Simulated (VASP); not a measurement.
Crystal: CdF2.

```
Cd F
1.0
     3.19000    0.00000    0.00000
    -1.59500    2.76262    0.00000
     0.00000    0.00000    5.10400
Cd F
1 2
Direct
  0.00000 0.00000 0.00000
  0.33333 0.66667 0.25000
  0.66667 0.33333 0.75000
```

* Program: VASP 6.6.1
* Task: relaxation of cell and atoms
* Functional: r2SCAN
* Potentials or basis: VASP PAW PBE potentials, release 64 (Cd_sv_GW, F)
* Cutoff: 770 eV
* k mesh: 5 × 5 × 3
* Occupations: gaussian, width 0.01 eV
* Spin: no spin polarisation

At the start: pressure 2.7 GPa; volume 14.99 Å³/atom.

Question: How do energy, volume and symmetry change on relaxing?

Answer: Over 25 steps the energy falls by 146.1 meV/atom and the volume is 14.48 Å³/atom (-3.4 %); space group P-3m1 (No. 164, to 0.1 Å) before and after.

Step by step:
| step | energy change (eV) | largest force (eV/Å) | pressure (GPa) | volume (Å³) |
| --- | --- | --- | --- | --- |
| 1 | 0.0000 | 0.7032 | 2.66 | 44.98 |
| 2 | -0.2118 | 0.6390 | 0.20 | 46.55 |
| 3 | -0.3320 | 0.4716 | -6.77 | 50.48 |
| 4 | -0.3667 | 0.5604 | -4.28 | 49.09 |
| 5 | -0.4196 | 0.2463 | 2.33 | 45.95 |
| 6 | -0.4260 | 0.0360 | 0.48 | 46.71 |
| 7 | -0.4292 | 0.0378 | -0.04 | 46.79 |
| 8 | -0.4299 | 0.0395 | -0.47 | 46.85 |
| 9 | -0.4309 | 0.0892 | -0.07 | 46.43 |
| 10 | -0.4311 | 0.1201 | 0.19 | 46.17 |
| 11 | -0.4321 | 0.1110 | 0.06 | 46.00 |
| 12 | -0.4342 | 0.0839 | -0.30 | 45.49 |
| 13 | -0.4344 | 0.0308 | -0.95 | 44.45 |
| 14 | -0.4350 | 0.0574 | -0.64 | 44.94 |
| 15 | -0.4361 | 0.0653 | -0.38 | 44.58 |
| 16 | -0.4368 | 0.0735 | -0.09 | 44.19 |
| 17 | -0.4369 | 0.0886 | 0.53 | 43.40 |
| 18 | -0.4371 | 0.0824 | 0.26 | 43.74 |
| 19 | -0.4377 | 0.0534 | 0.09 | 43.68 |
| 20 | -0.4381 | 0.0081 | -0.24 | 43.54 |
| 21 | -0.4381 | 0.0023 | -0.18 | 43.56 |
| 22 | -0.4383 | 0.0068 | 0.17 | 43.45 |
| 23 | -0.4383 | 0.0094 | 0.18 | 43.38 |
| 24 | -0.4383 | 0.0087 | 0.15 | 43.40 |
| 25 | -0.4384 | 0.0042 | 0.07 | 43.44 |

Final structure:
```
CELL_PARAMETERS angstrom
3.50952 0.00000 0.00000
-1.75476 3.03933 0.00000
0.00000 0.00000 4.07214
ATOMIC_POSITIONS crystal
Cd 0.00000 0.00000 0.00000
F 0.33333 0.66667 0.23835
F 0.66667 0.33333 0.76165
```

Caveat: the k points lie up to 0.51 Å⁻¹ apart in the final cell; a cell axis changed by over 15 % at a fixed basis, so the end point is rough; the PAW data sets were made with another functional, which shifts forces and pressure a little.

Timing: the r2SCAN cell relaxation behind this (3 atoms in its input) needed 64 min of wall time on one MPI rank of Intel Xeon Platinum 8375C (Ice Lake). Command: `mpirun -np 1 vasp_std > vasp.out`. The host was shared with other jobs, which can slow a run.
